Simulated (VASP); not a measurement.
Write the native input for VASP 6.6.1 that does the following.

| Quantity | Value |
| --- | --- |
| Task | single point |
| Functional | PBEsol |
| Potentials or basis | VASP PAW PBE potentials, release 64 (Ba_sv, Te) |
| Cutoff | 520 eV |
| k mesh | 6 × 6 × 6 |
| Occupations | gaussian, width 0.05 eV |
| Spin | no spin polarisation |
| Dipole correction | no |
| Further INCAR settings | ALGO = Normal; EDIFF = 1e-06; NBANDS = 15 |

The structure of BaTe lies in POSCAR:

```
BaTe
1.0
    4.2624660000      0.0000000000      0.0000000000
    0.0000000000      4.2624660000      0.0000000000
    0.0000000000      0.0000000000      4.2624660000
Ba Te
1 1
Direct
    0.0000000000      0.0000000000      0.0000000000
    0.4983068772      0.4983068772      0.4983068772
```

The input as run:

INCAR

```
PREC = Accurate
ENCUT = 520
EDIFF = 1E-6
ISMEAR = 0
SIGMA = 0.05
LREAL = F
LASPH = T
NELM = 60
ALGO = Normal
ISIF = 2
LWAVE = F
LCHARG = F
GGA = PS
NBANDS = 15
```

KPOINTS

```
regular mesh
0
Gamma
  6 6 6
```

Potentials or basis: VASP PAW PBE potentials, release 64 (Ba_sv, Te).

Launch:

```bash
$ cat potpaw_PBE.64/Ba_sv/POTCAR potpaw_PBE.64/Te/POTCAR > POTCAR
$ mpirun -np 1 vasp_std > vasp.out
```

Results of the run:

```yaml
Pressure: -1.7 GPa
Largest_force: 0.009 eV/Å
Band_gap_on_the_k_mesh: 0.71 eV (least direct gap 0.89 eV)
```

Caveat: semilocal functionals underestimate gaps, and a narrow one can read as zero; the PAW data sets were made with another functional, which shifts forces and pressure a little; spin-orbit coupling is left out, which moves the levels of the heavy elements.

It took 35 s on 1 thread of Intel(R) Xeon(R) Platinum 8375C CPU @ 2.90GHz (Ice Lake), on a shared host, peak memory 0.19 GiB.
